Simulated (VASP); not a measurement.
# NiPt5 (P4/mmm) in VASP: single point with PBE

Aim: the single point of NiPt5 with PBE.

Program: VASP 6.6.1. These are calculated values, not measurements. Logs are shortened: lines on timing, memory, paths and dates and some standing lists are left out, and cuts for length are marked.

### Step 1. The cell of the first run

The structure is tetragonal, space group P4/mmm (No. 123). Conventional cell: a = 2.777 Å, b = 2.777 Å, c = 11.590 Å, α = 90.00°, β = 90.00°, γ = 90.00°. Within 3.5 Å of Ni (site symmetry 4/mmm) lie 8 Pt at 2.62 Å and 4 Ni at 2.78 Å. Pt (site symmetry 4mm) has 17 Pt at 2.78 to 4.04 Å and 1 Ni at 3.77 Å within 4.1 Å. Pt (site symmetry 4/mmm) has 12 Pt at 2.78 to 2.82 Å within 3.7 Å. Pt (site symmetry 4mm) has 4 Ni at 2.62 Å and 9 Pt at 2.78 to 3.47 Å within 3.5 Å.

### Step 2. Single point, PBE, collinear spin

Input file INCAR:

```
PREC = Accurate ; ENCUT = 520
EDIFF = 1E-6 ; ISMEAR = 0
SIGMA = 0.1 ; LREAL = False
LASPH = True ; NELM = 150
ALGO = Fast ; ISIF = 2
LWAVE = False ; LCHARG = False
ISPIN = 2 ; MAGMOM = 0.82 0 0 0 0.28 0.28
LORBIT = 11 ; LMAXMIX = 4
GGA = PE ; NBANDS = 43
KPAR = 4
```

Input file KPOINTS:

```
regular mesh
0
Gamma
  14 14 4
```

Input file POSCAR:

```
NiPt5
1.0
    2.7768088000      0.0000000000      0.0000000000
    0.0000000000      2.7768088000      0.0000000000
    0.0000000000      0.0000000000     11.5895691000
Ni Pt
1 5
Direct
    0.0000000000      0.0000000000      0.5000000000
    0.0000000000      0.0000000000      0.8256220000
    0.5000000000      0.5000000000      0.0000000000
    0.0000000000      0.0000000000      0.1743780000
    0.5000000000      0.5000000000      0.3503360000
    0.5000000000      0.5000000000      0.6496640000
```

Potentials or basis: VASP PAW PBE potentials, release 64 (Ni, Pt).

Launch:

```
> cat potpaw_PBE.64/Ni/POTCAR potpaw_PBE.64/Pt/POTCAR > POTCAR
> mpirun -np 4 vasp_std > vasp.out
```

OUTCAR:

```text
PREC = Accurate
   ENCUT = 520
   EDIFF = 1E-6
   ISMEAR = 0
   LREAL = False
   LASPH = True
   NELM = 150
   ISIF = 2
   ISPIN = 2
   LORBIT = 11
   GGA = PE

 ion  position               nearest neighbor table
   1  0.000  0.000  0.500-   5 2.62   6 2.62   5 2.62   6 2.62   5 2.62   6 2.62   5 2.62   6 2.62

   2  0.000  0.000  0.826-   3 2.82   3 2.82   3 2.82   3 2.82   6 2.83   6 2.83   6 2.83   6 2.83

   3  0.500  0.500  0.000-   2 2.82   4 2.82   2 2.82   4 2.82   2 2.82   4 2.82   2 2.82   4 2.82

   4  0.000  0.000  0.174-   3 2.82   3 2.82   3 2.82   3 2.82   5 2.83   5 2.83   5 2.83   5 2.83

   5  0.500  0.500  0.350-   1 2.62   1 2.62   1 2.62   1 2.62   4 2.83   4 2.83   4 2.83   4 2.83
                             6 3.47
   6  0.500  0.500  0.650-   1 2.62   1 2.62   1 2.62   1 2.62   2 2.83   2 2.83   2 2.83   2 2.83
                             5 3.47

  LATTYP: Found a simple tetragonal cell.
 ALAT       =     2.7768088000
 C/A-ratio  =     4.1737007964

  Lattice vectors:

 A1 = (   2.7768088000,   0.0000000000,   0.0000000000)
 A2 = (   0.0000000000,   2.7768088000,   0.0000000000)
 A3 = (   0.0000000000,   0.0000000000,  11.5895691000)

Analysis of symmetry for initial positions (statically):
=====================================================================
 Subroutine PRICEL returns:
 Original cell was already a primitive cell.

 Routine SETGRP: Setting up the symmetry group for a
 simple tetragonal supercell.

 Subroutine GETGRP returns: Found 16 space group operations
 (whereof 16 operations were pure point group operations)
 out of a pool of 16 trial point group operations.

The static configuration has the point symmetry D_4h.

Analysis of symmetry for dynamics (positions and initial velocities):
=====================================================================
 Subroutine PRICEL returns:
 Original cell was already a primitive cell.

 Routine SETGRP: Setting up the symmetry group for a
 simple tetragonal supercell.

 Subroutine GETGRP returns: Found 16 space group operations
 (whereof 16 operations were pure point group operations)
 out of a pool of 16 trial point group operations.

The dynamic configuration has the point symmetry D_4h.

Analysis of structural, dynamic, and magnetic symmetry:
=====================================================================
 Subroutine PRICEL returns:
 Original cell was already a primitive cell.

 Routine SETGRP: Setting up the symmetry group for a
 simple tetragonal supercell.

[... 148 lines left out ...]
 maximum number of plane-waves:      2456
 NGX is ok and might be reduce to    24

 number of electron      59.9999994 magnetization       1.4469156

 Free energy of the ion-electron system (eV)
  ---------------------------------------------------
  ext. energy  EPLUGINS =         0.00000000
  ---------------------------------------------------
  free energy    TOTEN  =       -36.21174970 eV

  energy without entropy =      -36.16337755  energy(sigma->0) =      -36.18756363

 E-fermi :  10.3678     XC(G=0): -13.2489

 val. band max:       10.3675299208   @ k =   0.3571   0.0714   0.5000
 cond. band min:      10.3680031133   @ k =   0.0000   0.0000   0.5000
 fundamental gap:      0.0004731925
 Fermi energy:        10.3677904295

 spin component 1

 k-point     1 :       0.0000    0.0000    0.0000
  band No.  band energies     occupation
      1       0.6603      1.00000
      2       1.8971      1.00000
      3       2.2009      1.00000
      4       3.7055      1.00000
      5       3.7838      1.00000
      6       4.1901      1.00000
[... 1069 lines left out ...]
     41      20.3163      0.00000
     42      20.6041      0.00000

 [... further k-points ...]

 spin component 2

 k-point     1 :       0.0000    0.0000    0.0000
  band No.  band energies     occupation
      1       0.6730      1.00000
      2       1.9135      1.00000
      3       2.2163      1.00000
      4       3.7432      1.00000
      5       3.8271      1.00000
      6       4.2592      1.00000
[... 1069 lines left out ...]
     41      20.3875      0.00000
     42      20.6744      0.00000

 [... further k-points ...]

 [bands above 42 left out]

------------------------ aborting loop because EDIFF is reached ----------------------------------------

  FORCE on cell =-STRESS in cart. coord.  units (eV):
  Direction    XX          YY          ZZ          XY          YZ          ZX
  --------------------------------------------------------------------------------------
  -------------------------------------------------------------------------------------
  Total       -0.2471818     -0.2471818     -0.2302453      0.0000000      0.0000000      0.0000000
  in kB       -4.4316742     -4.4316742     -4.1280227      0.0000000      0.0000000      0.0000000
  external PRESSURE =      -4.3304570 kB  Pullay stress =       0.0000000 kB

 VOLUME and BASIS-vectors are now :
 -----------------------------------------------------------------------------
  energy-cutoff  :      520.00
  volume of cell :       89.36
      direct lattice vectors                 reciprocal lattice vectors
     2.776808800  0.000000000  0.000000000     0.360125623  0.000000000  0.000000000
     0.000000000  2.776808800  0.000000000     0.000000000  0.360125623  0.000000000
     0.000000000  0.000000000 11.589569100     0.000000000  0.000000000  0.086284485

 POSITION                                       TOTAL-FORCE (eV/Angst)
 -----------------------------------------------------------------------------------
      0.00000      0.00000      5.79478        -0.000000      0.000000      0.000000
      0.00000      0.00000      9.56860        -0.000000      0.000000     -0.004179
      1.38840      1.38840      0.00000        -0.000000      0.000000      0.000000
      0.00000      0.00000      2.02097        -0.000000      0.000000      0.004179
      1.38840      1.38840      4.06024        -0.000000     -0.000000     -0.021915
      1.38840      1.38840      7.52933         0.000000      0.000000      0.021915
 -----------------------------------------------------------------------------------
    total drift:                                0.000000     -0.000000      0.000000

  FREE ENERGIE OF THE ION-ELECTRON SYSTEM (eV)
  ---------------------------------------------------
  free  energy   TOTEN  =       -36.2117497018 eV

  energy  without entropy=      -36.1633775523  energy(sigma->0) =      -36.18756363

 total charge

# of ion       s       p       d       tot
------------------------------------------
    1        0.435   0.456   8.294   9.184
    2        0.621   0.564   8.026   9.211
    3        0.620   0.571   8.023   9.214
    4        0.621   0.564   8.026   9.211
    5        0.652   0.582   8.024   9.259
    6        0.652   0.582   8.024   9.259
--------------------------------------------------
tot          3.602   3.320  48.415  55.337

 magnetization (x)

# of ion       s       p       d       tot
------------------------------------------
    1        0.001  -0.006   0.742   0.737
    2       -0.002  -0.004   0.091   0.085
    3       -0.001  -0.002   0.063   0.060
    4       -0.002  -0.004   0.091   0.085
    5       -0.005  -0.011   0.260   0.244
    6       -0.005  -0.011   0.260   0.244
--------------------------------------------------
tot         -0.015  -0.038   1.508   1.455
```

OSZICAR:

```text
N       E                     dE             d eps       ncg     rms          rms(c)
DAV:   1     0.454153188556E+03    0.45415E+03   -0.28406E+04 18576   0.147E+03
DAV:   2    -0.868053429860E+01   -0.46283E+03   -0.42791E+03 19687   0.347E+02
DAV:   3    -0.384732993974E+02   -0.29793E+02   -0.27028E+02 20797   0.890E+01
[... 14 lines left out ...]
RMM:  18    -0.362117303808E+02   -0.34042E-03   -0.17755E-04 20963   0.590E-02    0.106E-01
RMM:  19    -0.362117250391E+02    0.53418E-05   -0.30009E-05 21528   0.332E-02    0.299E-02
RMM:  20    -0.362117417767E+02   -0.16738E-04   -0.12442E-05 20465   0.177E-02    0.308E-02
RMM:  21    -0.362117468693E+02   -0.50926E-05   -0.39699E-06 16315   0.132E-02    0.107E-02
RMM:  22    -0.362117493707E+02   -0.25013E-05   -0.13166E-06 12475   0.654E-03    0.630E-03
RMM:  23    -0.362117497018E+02   -0.33113E-06   -0.46931E-07 10952   0.458E-03
   1 F= -.36211750E+02 E0= -.36187564E+02  d E =-.483721E-01  mag=     1.4484
```

It took 6.2 min on 4 MPI ranks of Oxide Virtual Turin-like, shared host; peak memory 0.66 GiB.

Results:

| Item | Value |
| --- | --- |
| Free energy | -36.2117 eV |
| Pressure | -0.4 GPa |
| Largest force | 0.022 eV/Å |
| Net moment | 1.45 μB per cell |
| Site moments | Ni +0.74; Pt +0.09, +0.06, +0.24 (each value once) μB |
| Valence electrons inside the program's atomic spheres | Ni 9.18; Pt 9.21, 9.26 (each value once) |

Forces in eV/Å, atoms in the order of the input:
```
Ni   0.000  0.000  0.000
Pt   0.000  0.000 -0.004
Pt   0.000  0.000  0.000
Pt   0.000  0.000  0.004
Pt   0.000  0.000 -0.022
Pt   0.000  0.000  0.022
```

Levels at points of the mesh, in eV from the Fermi level:
Spin up:
| k point | band 28 | band 29 | band 30 | band 31 | band 32 | band 33 | band 34 | band 35 |
| --- | --- | --- | --- | --- | --- | --- | --- | --- |
| (0.00, 0.00, 0.00) | -1.08 | -1.01 | -1.01 | -0.52 | -0.41 | -0.05 | 0.26 | 0.26 |
| (0.50, 0.00, 0.00) | -0.34 | -0.33 | -0.32 | 0.04 | 1.15 | 1.26 | 1.31 | 1.78 |
| (0.50, 0.50, 0.00) | 0.61 | 0.62 | 0.62 | 1.84 | 1.84 | 5.56 | 5.56 | 5.88 |
| (0.00, 0.00, 0.50) | -0.78 | -0.32 | -0.32 | -0.26 | -0.09 | 0.00 | 0.00 | 0.25 |
| (0.50, 0.00, 0.50) | -0.27 | -0.25 | -0.16 | -0.07 | -0.04 | 1.05 | 1.79 | 1.82 |
| (0.50, 0.50, 0.50) | 0.61 | 0.62 | 0.62 | 3.40 | 3.40 | 3.42 | 3.42 | 7.15 |
Spin down:
| k point | band 28 | band 29 | band 30 | band 31 | band 32 | band 33 |
| --- | --- | --- | --- | --- | --- | --- |
| (0.00, 0.00, 0.00) | -0.72 | -0.59 | -0.59 | -0.30 | -0.20 | 0.16 |
| (0.50, 0.00, 0.00) | -0.23 | 0.07 | 0.19 | 0.39 | 1.28 | 1.31 |
| (0.50, 0.50, 0.00) | 0.69 | 0.69 | 0.69 | 1.85 | 1.85 | 5.69 |
| (0.00, 0.00, 0.50) | -0.59 | -0.02 | 0.08 | 0.08 | 0.11 | 0.21 |
| (0.50, 0.00, 0.50) | -0.26 | -0.12 | 0.19 | 0.20 | 0.30 | 1.19 |
| (0.50, 0.50, 0.50) | 0.69 | 0.69 | 0.69 | 3.46 | 3.46 | 3.54 |

Caveat: spin-orbit coupling is left out, which moves the levels of the heavy elements.
